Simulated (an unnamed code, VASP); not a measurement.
Co in VASP and in the unnamed code

INCAR

```
PREC = Accurate
ENCUT = 520
EDIFF = 1E-7
ISMEAR = -1
SIGMA = 0.1
LREAL = False
LASPH = True
NELM = 150
ALGO = Normal
ISIF = 2
LWAVE = False
LCHARG = False
ISPIN = 2
MAGMOM = 1.7 1.7 1.7 1.7 1.7
LORBIT = 11
LMAXMIX = 4
LDIPOL = True
IDIPOL = 3
DIPOL = 0.5 0.5 0.500
GGA = PS
NBANDS = 34
KPAR = 2
```

KPOINTS

```
regular mesh
0
Gamma
  19 19 1
```

POSCAR

```
Co
1.0
    2.4563951624      0.0000000000      0.0000000000
   -1.2281975812      2.1273006124      0.0000000000
    0.0000000000      0.0000000000     23.9442000000
Co
5
Direct
    0.0000000000      0.0000000000      0.3341105795
    0.3333333340      0.6666666660      0.4170552899
    0.0000000000      0.0000000000      0.4999999998
    0.3333333340      0.6666666660      0.5829447101
    0.0000000000      0.0000000000      0.6658894205
```

Input for the unnamed code:

```yaml
crystal:
  lattice:
    - [2.4563951624, 0.0, 0.0]
    - [-1.2281975812, 2.1273006124, 0.0]
    - [0.0, 0.0, 23.9442]
  atoms:
    - { symbol: Co, position: [0.0, 0.0, 0.3341105795], spin: 1.7 }
    - { symbol: Co, position: [0.333333334, 0.666666666, 0.4170552899], spin: 1.7 }
    - { symbol: Co, position: [0.0, 0.0, 0.4999999998], spin: 1.7 }
    - { symbol: Co, position: [0.333333334, 0.666666666, 0.5829447101], spin: 1.7 }
    - { symbol: Co, position: [0.0, 0.0, 0.6658894205], spin: 1.7 }
magnetization:
  spin_polarized: true
kpoints:
  mp_grid: { grid: [19, 19, 1] }
scf:
  occupations: { method: fermi_dirac, width: 0.1 }
hamiltonian:
  xc: pbesol
  pseudopotentials: { kind: all_electron, lapw: { basis_error: 0.001 } }
output:
  forces: true
  stress: true
  eigenvalues: true
  populations: true
  dos: { projected: true, de: 0.2, e_range: [-14, 8] }
efield:
  axis: 3
  amplitude: 0
  dipole_correction: true
```

Alike in both runs: task single point; functional PBEsol; k mesh 19 × 19 × 1; occupations fermi-dirac, width 0.1 eV; collinear spin.

|  | VASP | unnamed code |
| --- | --- | --- |
| version | VASP 6.6.1 | unnamed code |
| potentials or method | VASP PAW PBE potentials, release 64 (Co), cutoff 520 eV | all-electron LAPW, scalar-relativistic |

The unnamed code gave:

| Quantity | Value |
| --- | --- |
| rms of the force components (eV/Å) | 0.177 |
| net moment per atom (μB) | 1.63 |
| size of the moment on the site where the two differ most (μB) | 1.66 |

What did VASP give for the same quantities?

rms of the force components (eV/Å): 0.183; net moment per atom (μB): 1.62; size of the moment on the site where the two differ most (μB): 1.61.

VASP's potentials were made for PBE, not for PBEsol. Site moments also hang on the region over which each program counts them. Atom by atom the forces differ by 0.011 eV/Å (rms over components). The unnamed code ran all-electron here, and VASP with PAW potentials.

Run times:

|  | VASP | unnamed code |
| --- | --- | --- |
| wall time | not given | 194 s |
| run on | 2 cores (one MPI rank each) | 3 threads |
| processor | Intel Xeon 6975P-C (Granite Rapids) | Intel Xeon Platinum 8488C (Sapphire Rapids) |
| launch command | `mpirun -np 2 vasp_std > vasp.out` | `dft run input.yaml --threads 3 --pin off --max-ram 9216MiB --backend cpu --events-out ev --progress --plain --runs-dir out` |

Each run was timed once on a host shared with other jobs, which can slow it. A time includes anything else that the run computed. The unnamed code was a development build. These times show the scale of the cost.
